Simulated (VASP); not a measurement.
InP: single point with LDA

The system is InP, a slab with vacuum.

```
CELL_PARAMETERS angstrom
4.07900 0.00000 0.00000
-2.03950 3.53252 0.00000
0.00000 0.00000 28.00000
ATOMIC_POSITIONS crystal
In 0.33333 0.66667 0.50000
P 0.66667 0.33333 0.50000
```

| Item | Value |
| --- | --- |
| Program | VASP 6.6.1 |
| Task | single point |
| Functional | LDA |
| Potentials or basis | VASP PAW LDA potentials, release 64 (In_d, P) |
| Cutoff | 400 eV |
| k mesh | 9 × 9 × 1 |
| Occupations | gaussian, width 0.02 eV |
| Spin | no spin polarisation |

```yaml
Band_gap_on_the_k_mesh: 1.10 eV (least direct gap 1.52 eV)
```

Levels at points of the mesh, in eV from the valence-band top:
| k point | band 5 | band 6 | band 7 | band 8 | band 9 | band 10 | band 11 | band 12 | band 13 | band 14 |
| --- | --- | --- | --- | --- | --- | --- | --- | --- | --- | --- |
| (0.00, 0.00, 0.00) | -14.13 | -10.65 | -2.07 | -0.42 | -0.42 | 1.10 | 4.29 | 4.80 | 4.80 | 4.83 |

Run time: 99 s on 1 thread of Intel Xeon 8481C (shared host), peak memory 0.31 GiB.

Caveat: spin-orbit coupling is left out, which moves the levels of the heavy elements.
